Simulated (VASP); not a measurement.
Here is a VASP 6.6.1 calculation.

Contents of INCAR:

```
SYSTEM = SiC
PREC = Accurate ; ENCUT = 600
EDIFF = 1E-6 ; ISMEAR = 0
SIGMA = 0.01 ; LREAL = .False.
LASPH = .True. ; NELM = 120
ALGO = Normal ; ISIF = 2
LWAVE = .False. ; LCHARG = .False.
NBANDS = 16 ; GGA_COMPAT = .False.
```

The input KPOINTS:

```
Automatic mesh
0
Gamma
  8 8 4
  0 0 0
```

Contents of POSCAR:

```
SiC
1.0
    3.0563617626      0.0076409044      0.0076409044
   -1.5215636640      2.6430664774      0.0027967651
    0.0125397836      0.0125397836      5.0159134482
Si C
2 2
Direct
    0.3328388249      0.6663791353      0.0045871652
    0.6663750432      0.3330453356      0.5045843263
    0.3330170169      0.6669607270      0.3804168414
    0.6677691151      0.3336148021      0.8804116671
```

Potentials or basis: VASP PAW LDA potentials, release 64 (Si, C).

Run with:

```bash
$ cat potpaw_LDA.64/Si/POTCAR potpaw_LDA.64/C/POTCAR > POTCAR
$ mpirun -np 1 vasp_std > vasp.out
```

Task: Predict the band gap on the k mesh.

Result: 2.35 eV (least direct gap 3.89 eV).

Task: Predict the pressure.

Result: 0.2 GPa.

Stress tensor (GPa, compression positive):
```
 0.24 -1.03 -0.78
-1.03  0.25 -0.78
-0.78 -0.78  0.22
```

Caveat: the cell differs from its parent crystal (equal xy, yz and zx engineering shears of +0.5 %). A k mesh can miss the band edges.

Cost: the LDA single point behind this (4 atoms in its input) took 60 s of wall time on one MPI rank of Intel Xeon 8481C. The host was shared with other jobs.
